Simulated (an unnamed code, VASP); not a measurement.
Two plane-wave programs on CdTe

```xyz
2
Lattice="0.0000 3.2787 3.2787 3.2787 0.0000 3.2787 3.2787 3.2787 0.0000" Properties=species:S:1:pos:R:3 pbc="T T T"
Cd    0.0000    0.0500    0.0000
Te    1.6394    1.6394    1.6394
```

Alike in both runs: task single point; functional r2SCAN; k mesh 10 × 10 × 10; occupations gaussian, width 0.05 eV; no spin polarisation.

|  | VASP | unnamed code |
| --- | --- | --- |
| version | VASP 6.6.1 | unnamed code |
| potentials or method | VASP PAW PBE potentials, release 64 (Cd, Te), cutoff 520 eV | scalar-relativistic, plane waves, PAW |
| valence electrons in the cell | 18 | 36 |

```csv
,VASP,unnamed code,unnamed code less VASP
gap on the k mesh at the Fermi level (eV),1.12,1.13,+0.008
least direct gap on the mesh (eV),1.12,1.13,+0.008
pressure (GPa),0.1,0.0,-0.11
"traceless stress, the component that is largest in VASP (GPa)",0.61,0.60,-0.010
rms of the force components (eV/Å),0.119,0.117,-0.0016
```

VASP's potentials were made for PBE, not for r2SCAN. Atom by atom the forces differ by 0.002 eV/Å (rms over components). VASP's potentials hold 18 valence electrons a cell and the unnamed code's 36, so a difference there can come from the potentials and not from the codes.

Neither program's run includes spin-orbit coupling.

Cost of the runs:

|  | VASP | unnamed code |
| --- | --- | --- |
| wall time | not given | 19 s |
| run on | 1 core | 4 threads |
| processor | Intel Xeon 8259CL | Arm Neoverse V1 |
| launch command | `mpirun -np 1 vasp_std > vasp.out` | `dft run input.yaml --threads 4 --pin off --max-ram 7168MiB --backend cpu --events-out ev --progress --plain --runs-dir out` |

Each time is that of a single run on a host shared with other jobs, which can slow it. A run may also have computed things that aren't shown. The unnamed code was a development build. These times show the scale of the cost.
